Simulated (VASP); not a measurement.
Runs of VASP 6.6.1 on FeO. Symmetry: R-3m, No. 166, trigonal system. Conventional cell: a = 3.035 Å, b = 3.035 Å, c = 7.547 Å, α = 90.00°, β = 90.00°, γ = 120.00°. Within 2.9 Å of Fe (site symmetry -3m) lie 6 O at 2.16 Å. O (site symmetry -3m) has 6 Fe at 2.16 Å within 2.9 Å. 

```csv
spin,fixed moment (μB),gap on the mesh (eV),pressure (GPa),moment (μB)
"collinear, ferromagnetic start",2.0,-,(a),2.00
"collinear, ferromagnetic start",-,none,-10.6,4.00
"collinear, ferrimagnetic start",-,none,-7.6,4.00
"collinear, ferromagnetic start",3.6,-,-7.8,3.60
```

Alike in all rows: task single point; level PBEsol+U; potentials or basis VASP PAW PBE potentials, release 64 (Fe, O); Fe d U = 7.0 eV; cell as given; k mesh 8 × 8 × 8; cutoff (eV) 600; smearing gaussian 0.05 eV.

Task: Fill in the values left out.

Result: (a) -13.4.

Caveats: the cell stands under tension; the PAW data sets were made with another functional, which shifts forces and pressure a little; a cell with one magnetic atom can't hold antiferromagnetic order, which such compounds often take; the total moment is fixed, so each spin has its own Fermi level and the state may be an excited one (at least some runs).

A gap of «none» marks levels without a gap at the run's occupations.

Cost: 4 timed runs behind this (PBEsol+U single point; inputs of 2 atoms) took 39 to 52 s of wall time each, on one MPI rank of Intel Xeon 8481C. Launch command: `mpirun -np 1 vasp_std > vasp.out`. The hosts were shared with other jobs, which can slow a run.
